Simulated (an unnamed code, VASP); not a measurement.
**Two plane-wave programs on AgI**

```
Ag I
1.0
    -2.27931    2.27931    3.22756
     2.27931   -2.27931    3.22756
     2.27931    2.27931   -3.22756
Ag I
1 1
Direct
  0.25000 0.75000 0.50000
  0.00000 0.00000 0.00000
```

Alike in both runs: task relaxation of cell and atoms; functional PBEsol; k mesh 8 × 8 × 8; occupations gaussian, width 0.02 eV; no spin polarisation.

```csv
,VASP,unnamed code
version,VASP 6.6.1,unnamed code
potentials or method,"VASP PAW PBE potentials, release 64 (Ag, I), cutoff 500 eV","scalar-relativistic, plane waves, PAW"
valence electrons in the cell,18,36
```

|  | VASP | unnamed code | unnamed code less VASP |
| --- | --- | --- | --- |
| gap on the k mesh at the Fermi level, each at its own relaxed structure (eV) | 1.20 | 1.20 | -0.004 |
| relaxed volume (Å³/atom) | 33.51 | 33.54 | +0.024 |
| relaxed cell length with the largest relative difference (Å) | 4.560 | 4.562 | +0.0012 |

VASP's potentials were made for PBE, not for PBEsol. VASP's potentials hold 18 valence electrons a cell and the unnamed code's 36, so a difference there can come from the potentials and not from the codes.

Spin-orbit coupling is off throughout.

Run times:

|  | VASP | unnamed code |
| --- | --- | --- |
| wall time | not given | 4.6 s |
| run on | 1 core | 4 threads |
| processor | Intel Xeon 6975P-C (Granite Rapids) | Intel Xeon 6975P-C (Granite Rapids) |
| launch command | `mpirun -np 1 vasp_std > vasp.out` | `dft run input.yaml --threads 4 --pin off --max-ram 9216MiB --backend cpu --events-out ev --progress --plain --runs-dir out` |

Each time is that of a single run on a shared host, so it is rough. The unnamed code's time covers its whole relaxation, of 2 steps. The unnamed code was a development build. These times show the scale of the cost.
